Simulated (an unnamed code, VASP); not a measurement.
**Sn in VASP and in the unnamed code**

The input INCAR:

```
SYSTEM = Sn
ALGO     = Normal         ! electronic algorithm
EDIFF    = 1E-6           ! SCF threshold, eV
ENCUT    = 520            ! plane-wave cutoff, eV
GGA      = CA             ! functional
ISIF     = 2              ! what is computed and relaxed
ISMEAR   = -1             ! smearing method
LASPH    = .TRUE.         ! aspherical terms in the spheres
LCHARG   = .FALSE.        ! write CHGCAR
LREAL    = .FALSE.        ! projectors in reciprocal space
LWAVE    = .FALSE.        ! write WAVECAR
NBANDS   = 21             ! bands
NELM     = 100            ! most SCF steps
PREC     = Accurate       ! precision mode
SIGMA    = 0.05           ! smearing width, eV
```

Contents of KPOINTS:

```
k-points
0
G
  9 9 9
  0 0 0
```

Contents of POSCAR:

```
Sn
1.0
   -2.9596121516      2.9596121516      1.6098937015
    2.9596121516     -2.9596121516      1.6098937015
    2.9596121516      2.9596121516     -1.6098937015
Sn
2
Direct
    0.0000000000      0.0000000000      0.0000000000
    0.7500000000      0.2500000000      0.5000000000
```

The input input.yaml:

```yaml
crystal:
  lattice:
    - [-2.9596121516, 2.9596121516, 1.6098937015]
    - [2.9596121516, -2.9596121516, 1.6098937015]
    - [2.9596121516, 2.9596121516, -1.6098937015]
  atoms:
    - { symbol: Sn, position: [0.0, 0.0, 0.0] }
    - { symbol: Sn, position: [0.75, 0.25, 0.5] }
hamiltonian:
  xc: lda
  pseudopotentials: { kind: paw }
kpoints:
  mp_grid: { grid: [9, 9, 9] }
scf:
  occupations: { method: fermi_dirac, width: 0.05 }
output:
  forces: true
  stress: true
  eigenvalues: true
  write_density: true
  write_potential: true
  elf: true
  volumetric_format: npy
```

Alike in both runs: task single point; functional LDA; k mesh 9 × 9 × 9; occupations fermi-dirac, width 0.05 eV; no spin polarisation.

```csv
,VASP,unnamed code
version,VASP 6.6.1,unnamed code
potentials or method,"VASP PAW LDA potentials, release 64 (Sn_d)",unnamed-code PAW
plane-wave cutoff (eV),520,420
valence electrons in the cell,28,28
```

|  | VASP | unnamed code | unnamed code less VASP |
| --- | --- | --- | --- |
| gap on the k mesh at the Fermi level (eV) | none | none | - |
| pressure (GPa) | -3.7 | -3.7 | +0.01 |
| traceless stress, the component that is largest in VASP (GPa) | -0.17 | -0.18 | -0.005 |

LDA's correlation is that of Perdew and Zunger in VASP and of Perdew and Wang (1992) in the unnamed code. A gap of «none» marks a metal or a gap that the smearing closes.

Run times:

|  | VASP | unnamed code |
| --- | --- | --- |
| wall time | not given | 2.7 s |
| run on | 1 core | 2 threads |
| processor | AMD EPYC 7R13 (Zen 3) | Arm Neoverse V2 |
| launch command | `mpirun -np 1 vasp_std > vasp.out` | `dft run input.yaml --threads 2 --pin off --max-ram 5632MiB --backend cpu --events-out ev --progress --plain --runs-dir out` |

Each run was timed once on a shared host, so it is rough. A run may also have computed things that aren't shown. The unnamed code was a development build.
